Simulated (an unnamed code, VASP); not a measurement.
# Co in VASP and in the unnamed code

```
CELL_PARAMETERS angstrom
2.50540 0.00000 0.00000
-1.25270 2.16974 0.00000
0.00000 0.00000 4.08930
ATOMIC_POSITIONS crystal
Co 0.33333 0.66667 0.25000
Co 0.66667 0.33333 0.75000
```

Alike in both runs: task single point; functional PBE; k mesh 13 × 13 × 7; occupations fermi-dirac, width 0.05 eV; collinear spin.

|  | VASP | unnamed code |
| --- | --- | --- |
| version | VASP 6.6.1 | unnamed code |
| potentials or method | VASP PAW PBE potentials, release 64 (Co) | PAW, plane waves, scalar-relativistic |
| plane-wave cutoff (eV) | 520 | 420 |
| valence electrons in the cell | 18 | 34 |

The unnamed code gave:

| Property | Result |
| --- | --- |
| pressure (GPa) | -4.8 |
| traceless stress, the component that is largest in VASP (GPa) | -1.59 |
| net moment per atom (μB) | 1.62 |
| size of the moment on the site where the two differ most (μB) | 1.70 |

Q: What did VASP give for the same quantities?

A: Pressure (GPa): -5.4; traceless stress, the component that is largest in VASP (GPa): -1.64; net moment per atom (μB): 1.62; size of the moment on the site where the two differ most (μB): 1.64.

Site moments also hang on the region over which each program counts them. VASP's potentials hold 18 valence electrons a cell and the unnamed code's 34, so a difference there can come from the potentials and not from the codes.
